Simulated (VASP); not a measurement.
# Pb (Fm-3m) in VASP: notebook

Pb is run at these levels: PBE; tasks: single point.

Program: VASP 6.6.1. These are calculated values, not measurements. Logs are shortened: lines on timing, memory, paths and dates and some standing lists are left out, and cuts for length are marked.

### Step 1. The cell of the first run

It takes space group Fm-3m (No. 225, cubic). The conventional cell has a = 4.939 Å, b = 4.939 Å, c = 4.939 Å, α = 90.00°, β = 90.00°, γ = 90.00°. Pb (site symmetry m-3m) has 12 Pb at 3.49 Å within 4.6 Å.

### Step 2. Single point, PBE (30.12 Å³/atom)

Contents of INCAR:

```
SYSTEM = Pb
  PREC = Accurate
  ENCUT = 520
  EDIFF = 1E-6
  ISMEAR = -1
  SIGMA = 0.05
  LREAL = .FALSE.
  LASPH = .TRUE.
  NELM = 100
  ALGO = Normal
  ISIF = 2
  LWAVE = .FALSE.
  LCHARG = .FALSE.
  GGA = PE
  NBANDS = 13
```

Contents of KPOINTS:

```
regular mesh
0
G
  13 13 13
  0 0 0
```

Contents of POSCAR:

```
Pb
1.0
    0.0000000000      2.4694619209      2.4694619209
    2.4694619209      0.0000000000      2.4694619209
    2.4694619209      2.4694619209      0.0000000000
Pb
1
Direct
    0.0000000000      0.0000000000      0.0000000000
```

Potentials or basis: VASP PAW PBE potentials, release 64 (Pb_d).

Command:

```
$ cat potpaw_PBE.64/Pb_d/POTCAR > POTCAR
$ mpirun -np 1 vasp_std > vasp.out
```

OUTCAR:

```text
SYSTEM = Pb
   PREC = Accurate
   ENCUT = 520
   EDIFF = 1E-6
   ISMEAR = -1
   LREAL = .FALSE.
   LASPH = .TRUE.
   NELM = 100
   ISIF = 2
   GGA = PE

 ion  position               nearest neighbor table
   1  0.000  0.000  0.000-

  LATTYP: Found a face centered cubic cell.
 ALAT       =     4.9389238418

  Lattice vectors:

 A1 = (   0.0000000000,   2.4694619209,   2.4694619209)
 A2 = (   2.4694619209,   0.0000000000,   2.4694619209)
 A3 = (   2.4694619209,   2.4694619209,   0.0000000000)

Analysis of symmetry for initial positions (statically):
=====================================================================
 Subroutine PRICEL returns:
 Original cell was already a primitive cell.

 Routine SETGRP: Setting up the symmetry group for a
 face centered cubic supercell.

 Subroutine GETGRP returns: Found 48 space group operations
 (whereof 48 operations were pure point group operations)
 out of a pool of 48 trial point group operations.

The static configuration has the point symmetry O_h .

Analysis of symmetry for dynamics (positions and initial velocities):
=====================================================================
 Subroutine PRICEL returns:
 Original cell was already a primitive cell.

 Routine SETGRP: Setting up the symmetry group for a
 face centered cubic supercell.

 Subroutine GETGRP returns: Found 48 space group operations
 (whereof 48 operations were pure point group operations)
 out of a pool of 48 trial point group operations.

The dynamic configuration has the point symmetry O_h .

 Subroutine INISYM returns: Found 48 space group operations
 (whereof 48 operations are pure point group operations),
 and found     1 'primitive' translations

----------------------------------------------------------------------------------------

                                     Primitive cell

  volume of cell :      30.1188

  direct lattice vectors                    reciprocal lattice vectors
     0.000000000  2.469461921  2.469461921    -0.202473258  0.202473258  0.202473258
     2.469461921  0.000000000  2.469461921     0.202473258 -0.202473258  0.202473258
     2.469461921  2.469461921  0.000000000     0.202473258  0.202473258 -0.202473258

  length of vectors
     3.492346540  3.492346540  3.492346540     0.350693970  0.350693970  0.350693970

  position of ions in fractional coordinates (direct lattice)
     0.000000000  0.000000000  0.000000000

  ion indices of the primitive-cell ions
   primitive index   ion index
                 1           1

----------------------------------------------------------------------------------------

 KPOINTS: regular mesh

Automatic generation of k-mesh.
 Grid dimensions read from file:
 generate k-points for:   13   13   13

 Generating k-lattice:

  Cartesian coordinates                     Fractional coordinates (reciprocal lattice)
    -0.015574866  0.015574866  0.015574866     0.076923077  0.000000000  0.000000000
     0.015574866 -0.015574866  0.015574866     0.000000000  0.076923077  0.000000000
     0.015574866  0.015574866 -0.015574866     0.000000000  0.000000000  0.076923077

  Length of vectors
     0.026976459  0.026976459  0.026976459

  Shift w.r.t. Gamma in fractional coordinates (k-lattice)
     0.000000000  0.000000000  0.000000000

 Subroutine IBZKPT returns following result:
 ===========================================

 Found     84 irreducible k-points:

 Following reciprocal coordinates:
            Coordinates               Weight
  0.000000  0.000000  0.000000      1.000000
  0.076923  0.000000  0.000000      8.000000
  0.153846  0.000000  0.000000      8.000000
  0.230769  0.000000  0.000000      8.000000
  0.307692  0.000000  0.000000      8.000000
  0.384615  0.000000  0.000000      8.000000
[... 16 lines left out ...]
  0.384615  0.153846  0.000000     24.000000
  0.461538  0.153846  0.000000     24.000000
 [... further k-points ...]
   k-points           NKPTS =     84   k-points in BZ     NKDIM =     84   number of bands    NBANDS=     13
   number of dos      NEDOS =    301   number of ions     NIONS =      1
   total plane-waves  NPLWV =  21952
   dimension x,y,z NGX =    28 NGY =   28 NGZ =   28
   dimension x,y,z NGXF=    56 NGYF=   56 NGZF=   56
   ions per type =               1
   NGX,Y,Z   is equivalent  to a cutoff of  13.33, 13.33, 13.33 a.u.
   NGXF,Y,Z  is equivalent  to a cutoff of  26.66, 26.66, 26.66 a.u.
 SYSTEM =  Pb
   PREC   = accura    normal or accurate (medium, high low for compatibility)
   ISTART =      0    job   : 0-new  1-cont  2-samecut
   ICHARG =      2    charge: 1-file 2-atom 10-const
   ISPIN  =      1    spin polarized calculation?
   LNONCOLLINEAR =      F non collinear calculations
   LSORBIT =      F    spin-orbit coupling
   LASPH  =      T    aspherical Exc in radial PAW
   ENCUT  =  520.0 eV  38.22 Ry    6.18 a.u.   6.49  6.49  6.49*2*pi/ulx,y,z
   NELM   =    100;   NELMIN=  2; NELMDL= -5     # of ELM steps
   EDIFF  = 0.1E-05   stopping-criterion for ELM
   LREAL  =      F    real-space projection
   EDIFFG = 0.1E-04   stopping-criterion for IOM
   NSW    =      0    number of steps for IOM
   IBRION =     -1    ionic relax: 0-MD 1-quasi-New 2-CG
   NFREE  =      0    steps in history (QN), initial steepest desc. (CG)
   ISIF   =      2    stress and relaxation
   ISYM   =      2    0-nonsym 1-usesym 2-fastsym
   POTIM  = 0.5000    time-step for ionic-motion
   TEBEG  =    0.0;   TEEND  =   0.0 temperature during run
   PSTRESS=    0.0 pullay stress
   NELECT =      14.0000    total number of electrons
   NUPDOWN=      -1.0000    fix difference up-down
   EMIN   =  10.00;   EMAX   =-10.00  energy-range for DOS
   EFERMI =   0.00;   METHOD = LEGACY
   ISMEAR =    -1;   SIGMA  =   0.05  broadening in eV -4-tet -1-fermi 0-gaus
   EFERMI_NEDOS =   21; number of points for ismear=-14 and -15
   IALGO  =     38    algorithm
   IMIX   =      4    mixing-type and parameters
     AMIX     =   0.40;   BMIX     =  1.00
     AMIX_MAG =   1.60;   BMIX_MAG =  1.00
  volume/ion in A,a.u.               =      30.12       203.25
  Fermi-wavevector in a.u.,A,eV,Ry     =   1.268154  2.396463 21.881072  1.608213
  Thomas-Fermi vector in A             =   2.401263
   LORBIT       =      0    0 simple, 1 ext, 2 COOP (PROOUT), +10 PAW based schemes
   GGA     = PE    functional components
   LHFCALC =     F    Hartree Fock is set to
   AEXX    =    0.0000 exact exchange contribution
   IVDW    =     0    specifies the selected vdW correction
   LEPSILON=     F    determine dielectric tensor
   LRPA    =     F    only Hartree local field effects (RPA)
 non-spin polarized calculation
  energy-cutoff  :      520.00
  volume of cell :       30.12
 maximum number of plane-waves:       869
 NGX is ok and might be reduce to    28
   NGX = 13   NGY = 13   NGZ = 13

 number of electron      13.9999999 magnetization

 Free energy of the ion-electron system (eV)
  ---------------------------------------------------
  ext. energy  EPLUGINS =         0.00000000
  ---------------------------------------------------
  free energy    TOTEN  =        -3.54879154 eV

  energy without entropy =       -3.54383539  energy(sigma->0) =       -3.54631347

 E-fermi :   7.4415     XC(G=0): -10.2171

 val. band max:        7.4130101476   @ k =  -0.2308   0.1538   0.0000
 cond. band min:       7.4905075004   @ k =   0.3846   0.2308   0.0769
 fundamental gap:      0.0774973529
 Fermi energy:         7.4415453078

 k-point     1 :       0.0000    0.0000    0.0000
  band No.  band energies     occupation
      1      -9.7194      2.00000
      2      -9.7194      2.00000
      3      -9.7194      2.00000
      4      -9.5770      2.00000
      5      -9.5770      2.00000
      6      -4.4423      2.00000
      7      14.8298      0.00000
      8      14.8298      0.00000
      9      14.8298      0.00000
     10      17.1250      0.00000
     11      18.7853      0.00000
     12      19.8922      0.00000
     13      19.8922      0.00000

 k-point     2 :       0.0769    0.0000    0.0000
  band No.  band energies     occupation
      1      -9.7196      2.00000
      2      -9.7107      2.00000
      3      -9.7107      2.00000
      4      -9.5775      2.00000
      5      -9.5775      2.00000
      6      -4.3275      2.00000
      7      13.4728      0.00000
      8      14.6860      0.00000
      9      14.6860      0.00000
     10      16.8795      0.00000
     11      19.3643      0.00000
     12      20.1480      0.00000
     13      20.1480      0.00000

 k-point     3 :       0.1538    0.0000    0.0000
  band No.  band energies     occupation
      1      -9.7213      2.00000
      2      -9.6921      2.00000
      3      -9.6921      2.00000
      4      -9.5733      2.00000
      5      -9.5733      2.00000
      6      -3.9829      2.00000
      7      11.0942      0.00000
      8      14.3289      0.00000
      9      14.3289      0.00000
     10      16.5923      0.00000
     11      20.1043      0.00000
     12      20.5209      0.00000
     13      20.6298      0.00000
[... 305 lines left out ...]
 k-point    23 :       0.3846    0.1538    0.0000
  band No.  band energies     occupation
      1      -9.7602      2.00000
      2      -9.6782      2.00000
      3      -9.6341      2.00000
      4      -9.5478      2.00000
      5      -9.4570      2.00000
      6      -1.9490      2.00000
      7       6.1225      2.00000
      8      11.2861      0.00000
      9      11.7023      0.00000
     10      15.1738      0.00000
     11      18.9488      0.00000
     12      20.7088      0.00000
     13      21.1590      0.00000

 k-point    24 :       0.4615    0.1538    0.0000
  band No.  band energies     occupation
      1      -9.7539      2.00000
      2      -9.6843      2.00000
      3      -9.6457      2.00000
      4      -9.5180      2.00000
      5      -9.4369      2.00000
      6      -1.0573      2.00000
      7       4.4802      2.00000
      8      10.6250      0.00000
      9      11.7359      0.00000
     10      15.0574      0.00000
     11      19.6197      0.00000
     12      20.5392      0.00000
     13      21.1469      0.00000

 [... further k-points ...]
[... 5 lines left out ...]
  --------------------------------------------------------------------------------------
  -------------------------------------------------------------------------------------
  Total        0.5048215      0.5048215      0.5048215     -0.0000000     -0.0000000      0.0000000
  in kB       26.8541534     26.8541534     26.8541534     -0.0000000     -0.0000000      0.0000000
  external PRESSURE =      26.8541534 kB  Pullay stress =       0.0000000 kB

 VOLUME and BASIS-vectors are now :
 -----------------------------------------------------------------------------
  energy-cutoff  :      520.00
  volume of cell :       30.12
      direct lattice vectors                 reciprocal lattice vectors
     0.000000000  2.469461921  2.469461921    -0.202473258  0.202473258  0.202473258
     2.469461921  0.000000000  2.469461921     0.202473258 -0.202473258  0.202473258
     2.469461921  2.469461921  0.000000000     0.202473258  0.202473258 -0.202473258

 POSITION                                       TOTAL-FORCE (eV/Angst)
 -----------------------------------------------------------------------------------
      0.00000      0.00000      0.00000         0.000000      0.000000      0.000000
 -----------------------------------------------------------------------------------
    total drift:                               -0.000000     -0.000000     -0.000000

  FREE ENERGIE OF THE ION-ELECTRON SYSTEM (eV)
  ---------------------------------------------------
  free  energy   TOTEN  =        -3.5487915442 eV

  energy  without entropy=       -3.5438353932  energy(sigma->0) =       -3.54631347
```

Wall time 14 s (1 thread of Intel Xeon 6975P-C (Granite Rapids), shared host); peak memory 0.17 GiB.

What came out:

| Quantity | Value |
| --- | --- |
| Free energy | -3.5488 eV |
| Pressure | 2.7 GPa |
| Band gap on the k mesh | zero (bands 7 and 8 overlap by 9.15 eV) |

Levels at points of the mesh, in eV from the Fermi level:
| k point | band 5 | band 6 | band 7 | band 8 | band 9 | band 10 |
| --- | --- | --- | --- | --- | --- | --- |
| (0.00, 0.00, 0.00) | -17.02 | -11.88 | 7.39 | 7.39 | 7.39 | 9.68 |

Caveat: spin-orbit coupling is left out, which moves the levels of the heavy elements.

### Step 3. Single point, PBE (31.06 Å³/atom)

This run uses another cell than the first one, of 31.06 Å³/atom.

Contents of INCAR:

```
PREC = Accurate
ENCUT = 520
EDIFF = 1E-6
ISMEAR = -1
SIGMA = 0.05
LREAL = False
LASPH = True
NELM = 100
ALGO = Normal
ISIF = 2
LWAVE = False
LCHARG = False
GGA = PE
NBANDS = 13
```

Contents of KPOINTS:

```
regular mesh
0
Gamma
  13 13 13
```

Contents of POSCAR:

```
Pb
1.0
    0.0000000000      2.4950158670      2.4950158670
    2.4950158670      0.0000000000      2.4950158670
    2.4950158670      2.4950158670      0.0000000000
Pb
1
Direct
    0.0000000000      0.0000000000      0.0000000000
```

Potentials or basis: VASP PAW PBE potentials, release 64 (Pb_d).

Command:

```
$ cat potpaw_PBE.64/Pb_d/POTCAR > POTCAR
$ mpirun -np 1 vasp_std > vasp.out
```

OUTCAR:

```text
PREC = Accurate
   ENCUT = 520
   EDIFF = 1E-6
   ISMEAR = -1
   LREAL = False
   LASPH = True
   NELM = 100
   ISIF = 2
   GGA = PE

 ion  position               nearest neighbor table
   1  0.000  0.000  0.000-

  LATTYP: Found a face centered cubic cell.
 ALAT       =     4.9900317340

  Lattice vectors:

 A1 = (   0.0000000000,   2.4950158670,   2.4950158670)
 A2 = (   2.4950158670,   0.0000000000,   2.4950158670)
 A3 = (   2.4950158670,   2.4950158670,   0.0000000000)

Analysis of symmetry for initial positions (statically):
=====================================================================
 Subroutine PRICEL returns:
 Original cell was already a primitive cell.

 Routine SETGRP: Setting up the symmetry group for a
 face centered cubic supercell.

 Subroutine GETGRP returns: Found 48 space group operations
 (whereof 48 operations were pure point group operations)
 out of a pool of 48 trial point group operations.

The static configuration has the point symmetry O_h .

Analysis of symmetry for dynamics (positions and initial velocities):
[... 158 lines left out ...]
 val. band max:        7.0329444876   @ k =  -0.2308   0.3077   0.0769
 cond. band min:       7.0995556626   @ k =   0.3846   0.2308   0.0769
 fundamental gap:      0.0666111749
 Fermi energy:         7.0805665707

 k-point     1 :       0.0000    0.0000    0.0000
  band No.  band energies     occupation
      1     -10.0410      2.00000
      2     -10.0410      2.00000
      3     -10.0410      2.00000
      4      -9.9114      2.00000
      5      -9.9114      2.00000
      6      -4.5782      2.00000
      7      14.2431      0.00000
      8      14.2431      0.00000
      9      14.2431      0.00000
     10      16.7613      0.00000
     11      18.0482      0.00000
     12      19.3225      0.00000
     13      19.3225      0.00000
[... 354 lines left out ...]
  band No.  band energies     occupation
      1     -10.0704      2.00000
      2     -10.0072      2.00000
      3      -9.9735      2.00000
      4      -9.8563      2.00000
      5      -9.7832      2.00000
      6      -1.3388      2.00000
      7       4.2195      2.00000
      8      10.1730      0.00000
      9      11.2730      0.00000
     10      14.6405      0.00000
     11      18.9915      0.00000
     12      19.9737      0.00000
     13      20.5975      0.00000

 [... further k-points ...]
[... 5 lines left out ...]
  --------------------------------------------------------------------------------------
  -------------------------------------------------------------------------------------
  Total        0.2341307      0.2341307      0.2341307      0.0000000     -0.0000000      0.0000000
  in kB       12.0758838     12.0758838     12.0758838      0.0000000     -0.0000000      0.0000000
  external PRESSURE =      12.0758838 kB  Pullay stress =       0.0000000 kB

 VOLUME and BASIS-vectors are now :
 -----------------------------------------------------------------------------
  energy-cutoff  :      520.00
  volume of cell :       31.06
      direct lattice vectors                 reciprocal lattice vectors
     0.000000000  2.495015867  2.495015867    -0.200399527  0.200399527  0.200399527
     2.495015867  0.000000000  2.495015867     0.200399527 -0.200399527  0.200399527
     2.495015867  2.495015867  0.000000000     0.200399527  0.200399527 -0.200399527

 POSITION                                       TOTAL-FORCE (eV/Angst)
 -----------------------------------------------------------------------------------
      0.00000      0.00000      0.00000         0.000000      0.000000      0.000000
 -----------------------------------------------------------------------------------
    total drift:                               -0.000000     -0.000000     -0.000000

  FREE ENERGIE OF THE ION-ELECTRON SYSTEM (eV)
  ---------------------------------------------------
  free  energy   TOTEN  =        -3.5606282942 eV

  energy  without entropy=       -3.5553667264  energy(sigma->0) =       -3.55799751
```

stdout:

```text
POSCAR found type information on POSCAR Pb
 POSCAR found :  1 types and       1 ions
 scaLAPACK will be used
 LDA part: xc-table for (Slater+PW92), standard interpolation
 POSCAR, INCAR and KPOINTS ok, starting setup
 FFT: planning ... GRIDC
 FFT: planning ... GRID_SOFT
 FFT: planning ... GRID
 WAVECAR not read
 entering main loop
```

It took 13 s on 1 thread of Intel Xeon 6975P-C (Granite Rapids), shared host; peak memory 0.17 GiB.

Results:

* Free energy: -3.5606 eV
* Pressure: 1.2 GPa
* Band gap on the k mesh: zero (bands 7 and 8 overlap by 8.85 eV)

Caveat: spin-orbit coupling is left out, which moves the levels of the heavy elements.

The gap in the log of VASP goes by the Fermi energy; the results here count the filled bands.